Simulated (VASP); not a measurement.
# AlN (F-43m) in VASP: single point with RPBE

Aim: the single point of AlN with RPBE.

Everything below comes from runs of VASP 6.6.1. Logs are shortened: lines on timing, memory, paths and dates and some standing lists are left out, and cuts for length are marked.

## (1) The cell of the first run

It takes space group F-43m (No. 216, cubic). Conventional cell: a = 4.368 Å, b = 4.368 Å, c = 4.368 Å, α = 90.00°, β = 90.00°, γ = 90.00°. Within 2.5 Å of Al (site symmetry -43m) lie 4 N at 1.89 Å. Within 2.5 Å of N (site symmetry -43m) lie 4 Al at 1.89 Å.

## (2) Single point, RPBE

INCAR

```
PREC     = Accurate       # precision mode
ENCUT    = 600            # plane-wave cutoff, eV
EDIFF    = 1E-6           # SCF threshold, eV
ISMEAR   = 0              # smearing method
SIGMA    = 0.1            # smearing width, eV
LREAL    = F              # projectors in reciprocal space
LASPH    = T              # aspherical terms in the spheres
NELM     = 120            # most SCF steps
ALGO     = Normal         # electronic algorithm
ISIF     = 2              # what is computed and relaxed
LWAVE    = F              # write WAVECAR
LCHARG   = T              # write CHGCAR
GGA      = RP             # functional
LELF     = T              # ELF
LVHAR    = T            
NBANDS   = 11             # bands
GGA_COMPAT= F
```

KPOINTS

```
Automatic mesh
0
Gamma
  8 8 8
```

POSCAR

```
AlN
1.0
    0.0000000000      2.1839935600      2.1839935600
    2.1839935600      0.0000000000      2.1839935600
    2.1839935600      2.1839935600      0.0000000000
Al N
1 1
Direct
    0.0000000000      0.0000000000      0.0000000000
    0.2500000000      0.2500000000      0.2500000000
```

Potentials or basis: VASP PAW PBE potentials, release 64 (Al, N).

Launch:

```console
$ cat potpaw_PBE.64/Al/POTCAR potpaw_PBE.64/N/POTCAR > POTCAR
$ mpirun -np 1 vasp_std > vasp.out
```

OUTCAR:

```text
PREC = Accurate
   ENCUT = 600
   EDIFF = 1E-6
   ISMEAR = 0
   LREAL = F
   LASPH = T
   NELM = 120
   ISIF = 2
   GGA = RP

 ion  position               nearest neighbor table
   1  0.000  0.000  0.000-   2 1.89   2 1.89   2 1.89   2 1.89
   2  0.250  0.250  0.250-   1 1.89   1 1.89   1 1.89   1 1.89

  LATTYP: Found a face centered cubic cell.
 ALAT       =     4.3679871200

  Lattice vectors:

 A1 = (   0.0000000000,   2.1839935600,   2.1839935600)
 A2 = (   2.1839935600,   0.0000000000,   2.1839935600)
 A3 = (   2.1839935600,   2.1839935600,   0.0000000000)

Analysis of symmetry for initial positions (statically):
=====================================================================
 Subroutine PRICEL returns:
 Original cell was already a primitive cell.

 Routine SETGRP: Setting up the symmetry group for a
 face centered cubic supercell.

 Subroutine GETGRP returns: Found 24 space group operations
 (whereof 24 operations were pure point group operations)
 out of a pool of 48 trial point group operations.

The static configuration has the point symmetry T_d .

Analysis of symmetry for dynamics (positions and initial velocities):
=====================================================================
 Subroutine PRICEL returns:
 Original cell was already a primitive cell.

 Routine SETGRP: Setting up the symmetry group for a
 face centered cubic supercell.

 Subroutine GETGRP returns: Found 24 space group operations
 (whereof 24 operations were pure point group operations)
 out of a pool of 48 trial point group operations.

The dynamic configuration has the point symmetry T_d .

 Subroutine INISYM returns: Found 24 space group operations
 (whereof 24 operations are pure point group operations),
 and found     1 'primitive' translations

----------------------------------------------------------------------------------------

                                     Primitive cell

  volume of cell :      20.8345

  direct lattice vectors                    reciprocal lattice vectors
     0.000000000  2.183993560  2.183993560    -0.228938404  0.228938404  0.228938404
     2.183993560  0.000000000  2.183993560     0.228938404 -0.228938404  0.228938404
     2.183993560  2.183993560  0.000000000     0.228938404  0.228938404 -0.228938404

  length of vectors
     3.088633313  3.088633313  3.088633313     0.396532948  0.396532948  0.396532948

  position of ions in fractional coordinates (direct lattice)
     0.000000000  0.000000000  0.000000000
     0.250000000  0.250000000  0.250000000

  ion indices of the primitive-cell ions
   primitive index   ion index
                 1           1
                 2           2

----------------------------------------------------------------------------------------

 KPOINTS: Automatic mesh

Automatic generation of k-mesh.
 Grid dimensions read from file:
 generate k-points for:    8    8    8

 Generating k-lattice:

  Cartesian coordinates                     Fractional coordinates (reciprocal lattice)
    -0.028617301  0.028617301  0.028617301     0.125000000  0.000000000  0.000000000
     0.028617301 -0.028617301  0.028617301     0.000000000  0.125000000  0.000000000
     0.028617301  0.028617301 -0.028617301     0.000000000  0.000000000  0.125000000

  Length of vectors
     0.049566618  0.049566618  0.049566618

  Shift w.r.t. Gamma in fractional coordinates (k-lattice)
     0.000000000  0.000000000  0.000000000

 Subroutine IBZKPT returns following result:
 ===========================================

 Found     29 irreducible k-points:

 Following reciprocal coordinates:
            Coordinates               Weight
  0.000000  0.000000  0.000000      1.000000
  0.125000  0.000000  0.000000      8.000000
  0.250000  0.000000  0.000000      8.000000
  0.375000  0.000000  0.000000      8.000000
  0.500000  0.000000  0.000000      4.000000
  0.125000  0.125000  0.000000      6.000000
[... 16 lines left out ...]
  0.500000  0.250000  0.125000     48.000000
 -0.375000  0.250000  0.125000     24.000000
 [... further k-points ...]
   k-points           NKPTS =     29   k-points in BZ     NKDIM =     29   number of bands    NBANDS=     11
   number of dos      NEDOS =    301   number of ions     NIONS =      2
   total plane-waves  NPLWV =  21952
   dimension x,y,z NGX =    28 NGY =   28 NGZ =   28
   dimension x,y,z NGXF=    56 NGYF=   56 NGZF=   56
   ions per type =               1   1
   NGX,Y,Z   is equivalent  to a cutoff of  15.07, 15.07, 15.07 a.u.
   NGXF,Y,Z  is equivalent  to a cutoff of  30.14, 30.14, 30.14 a.u.
 SYSTEM =  unknown system
   PREC   = accura    normal or accurate (medium, high low for compatibility)
   ISTART =      0    job   : 0-new  1-cont  2-samecut
   ICHARG =      2    charge: 1-file 2-atom 10-const
   ISPIN  =      1    spin polarized calculation?
   LNONCOLLINEAR =      F non collinear calculations
   LSORBIT =      F    spin-orbit coupling
   LASPH  =      T    aspherical Exc in radial PAW
   ENCUT  =  600.0 eV  44.10 Ry    6.64 a.u.   6.17  6.17  6.17*2*pi/ulx,y,z
   NELM   =    120;   NELMIN=  2; NELMDL= -5     # of ELM steps
   EDIFF  = 0.1E-05   stopping-criterion for ELM
   LREAL  =      F    real-space projection
   EDIFFG = 0.1E-04   stopping-criterion for IOM
   NSW    =      0    number of steps for IOM
   IBRION =     -1    ionic relax: 0-MD 1-quasi-New 2-CG
   NFREE  =      0    steps in history (QN), initial steepest desc. (CG)
   ISIF   =      2    stress and relaxation
   ISYM   =      2    0-nonsym 1-usesym 2-fastsym
   POTIM  = 0.5000    time-step for ionic-motion
   TEBEG  =    0.0;   TEEND  =   0.0 temperature during run
   PSTRESS=    0.0 pullay stress
   NELECT =       8.0000    total number of electrons
   NUPDOWN=      -1.0000    fix difference up-down
   EMIN   =  10.00;   EMAX   =-10.00  energy-range for DOS
   EFERMI =   0.00;   METHOD = LEGACY
   ISMEAR =     0;   SIGMA  =   0.10  broadening in eV -4-tet -1-fermi 0-gaus
   EFERMI_NEDOS =   21; number of points for ismear=-14 and -15
   IALGO  =     38    algorithm
   IMIX   =      4    mixing-type and parameters
     AMIX     =   0.40;   BMIX     =  1.00
     AMIX_MAG =   1.60;   BMIX_MAG =  1.00
  volume/ion in A,a.u.               =      10.42        70.30
  Fermi-wavevector in a.u.,A,eV,Ry     =   1.189899  2.248583 19.263943  1.415860
  Thomas-Fermi vector in A             =   2.325996
   LORBIT       =      0    0 simple, 1 ext, 2 COOP (PROOUT), +10 PAW based schemes
   GGA     = RP    functional components
   LHFCALC =     F    Hartree Fock is set to
   AEXX    =    0.0000 exact exchange contribution
   IVDW    =     0    specifies the selected vdW correction
   LEPSILON=     F    determine dielectric tensor
   LRPA    =     F    only Hartree local field effects (RPA)
 non-spin polarized calculation
 Gauss-broadening in eV      SIGMA  =   0.10
  energy-cutoff  :      600.00
  volume of cell :       20.83
 maximum number of plane-waves:       725
 NGX is ok and might be reduce to    28

 number of electron       7.9999999 magnetization

 Free energy of the ion-electron system (eV)
  ---------------------------------------------------
  ext. energy  EPLUGINS =         0.00000000
  ---------------------------------------------------
  free energy    TOTEN  =       -14.11405843 eV

  energy without entropy =      -14.11405843  energy(sigma->0) =      -14.11405843

 E-fermi :   6.5803     XC(G=0): -10.8072

 val. band max:        6.0822884375   @ k =   0.0000   0.0000   0.0000
 cond. band min:       9.4445543388   @ k =   0.5000   0.5000   0.0000
 fundamental gap:      3.3622659012
 Fermi energy:         6.5802922851

 k-point     1 :       0.0000    0.0000    0.0000
  band No.  band energies     occupation
      1      -8.9403      2.00000
      2       6.0823      2.00000
      3       6.0823      2.00000
      4       6.0823      2.00000
      5      10.3139      0.00000
      6      18.7501      0.00000
      7      18.7501      0.00000
      8      18.7501      0.00000
      9      23.7910      0.00000
     10      23.7910      0.00000
     11      25.2420      0.00000

 k-point     2 :       0.1250    0.0000    0.0000
  band No.  band energies     occupation
      1      -8.7150      2.00000
      2       4.9067      2.00000
      3       6.0046      2.00000
      4       6.0046      2.00000
      5      11.2591      0.00000
      6      18.1798      0.00000
      7      18.9228      0.00000
      8      18.9228      0.00000
      9      22.2672      0.00000
     10      22.2672      0.00000
     11      24.2059      0.00000

 k-point     3 :       0.2500    0.0000    0.0000
  band No.  band energies     occupation
      1      -8.0980      2.00000
      2       2.8342      2.00000
      3       5.8294      2.00000
      4       5.8294      2.00000
      5      12.5923      0.00000
      6      17.1545      0.00000
      7      18.4977      0.00000
      8      18.4977      0.00000
      9      22.4169      0.00000
     10      22.4169      0.00000
     11      23.4196      0.00000

 k-point     4 :       0.3750    0.0000    0.0000
  band No.  band energies     occupation
      1      -7.3210      2.00000
      2       1.0263      2.00000
      3       5.6694      2.00000
      4       5.6694      2.00000
      5      13.3387      0.00000
      6      16.3370      0.00000
      7      17.6433      0.00000
      8      17.6433      0.00000
      9      23.7421      0.00000
     10      24.4725      0.00000
     11      24.4725      0.00000

 k-point     5 :       0.5000    0.0000    0.0000
  band No.  band energies     occupation
      1      -6.9188      2.00000
      2       0.2601      2.00000
      3       5.6070      2.00000
      4       5.6070      2.00000
      5      13.5517      0.00000
      6      16.0077      0.00000
      7      17.3026      0.00000
      8      17.3026      0.00000
      9      24.2169      0.00000
     10      26.2959      0.00000
     11      26.2959      0.00000
[... 211 lines left out ...]
 k-point    21 :       0.5000    0.5000    0.0000
  band No.  band energies     occupation
      1      -6.2931      2.00000
      2       1.2130      2.00000
      3       4.3205      2.00000
      4       4.3205      2.00000
      5       9.4446      0.00000
      6      14.8052      0.00000
      7      20.1739      0.00000
      8      21.9394      0.00000
      9      21.9394      0.00000
     10      29.6824      0.00000
     11      30.1473      0.00000

 k-point    22 :       0.3750    0.2500    0.1250
  band No.  band energies     occupation
      1      -7.6028      2.00000
      2       2.5316      2.00000
      3       4.6181      2.00000
      4       5.4859      2.00000
      5      12.9393      0.00000
      6      16.6949      0.00000
      7      17.0424      0.00000
      8      19.4574      0.00000
      9      20.8258      0.00000
     10      25.2924      0.00000
     11      27.7725      0.00000

 k-point    23 :       0.5000    0.2500    0.1250
  band No.  band energies     occupation
      1      -6.9342      2.00000
      2       1.4843      2.00000
      3       4.0301      2.00000
      4       5.1608      2.00000
      5      13.1762      0.00000
      6      15.8098      0.00000
      7      17.7238      0.00000
      8      19.0528      0.00000
      9      22.2233      0.00000
     10      25.8448      0.00000
     11      27.9334      0.00000

 k-point    24 :      -0.3750    0.2500    0.1250
  band No.  band energies     occupation
      1      -6.6037      2.00000
      2       0.9731      2.00000
      3       3.8765      2.00000
      4       4.9754      2.00000
      5      13.2329      0.00000
      6      15.4257      0.00000
      7      18.3548      0.00000
      8      18.8579      0.00000
      9      23.3780      0.00000
     10      24.9352      0.00000
     11      28.2263      0.00000

 [... further k-points ...]
[... 5 lines left out ...]
  --------------------------------------------------------------------------------------
  -------------------------------------------------------------------------------------
  Total        1.0089311      1.0089311      1.0089311      0.0000000      0.0000000      0.0000000
  in kB       77.5868359     77.5868359     77.5868359      0.0000000      0.0000000      0.0000000
  external PRESSURE =      77.5868359 kB  Pullay stress =       0.0000000 kB

 VOLUME and BASIS-vectors are now :
 -----------------------------------------------------------------------------
  energy-cutoff  :      600.00
  volume of cell :       20.83
      direct lattice vectors                 reciprocal lattice vectors
     0.000000000  2.183993560  2.183993560    -0.228938404  0.228938404  0.228938404
     2.183993560  0.000000000  2.183993560     0.228938404 -0.228938404  0.228938404
     2.183993560  2.183993560  0.000000000     0.228938404  0.228938404 -0.228938404

 POSITION                                       TOTAL-FORCE (eV/Angst)
 -----------------------------------------------------------------------------------
      0.00000      0.00000      0.00000         0.000000      0.000000      0.000000
      1.09200      1.09200      1.09200        -0.000000     -0.000000     -0.000000
 -----------------------------------------------------------------------------------
    total drift:                                0.000000      0.000000      0.000000

  FREE ENERGIE OF THE ION-ELECTRON SYSTEM (eV)
  ---------------------------------------------------
  free  energy   TOTEN  =       -14.1140584263 eV

  energy  without entropy=      -14.1140584263  energy(sigma->0) =      -14.11405843
```

It took 9.5 s on 1 thread of Intel Xeon 8481C, shared host; peak memory 0.15 GiB.

What came out:

* Free energy: -14.1141 eV
* Pressure: 7.8 GPa
* Band gap on the k mesh: 3.36 eV (least direct gap 4.23 eV)

Caveat: the cell stands under pressure; the PAW data sets were made with another functional, which shifts forces and pressure a little.
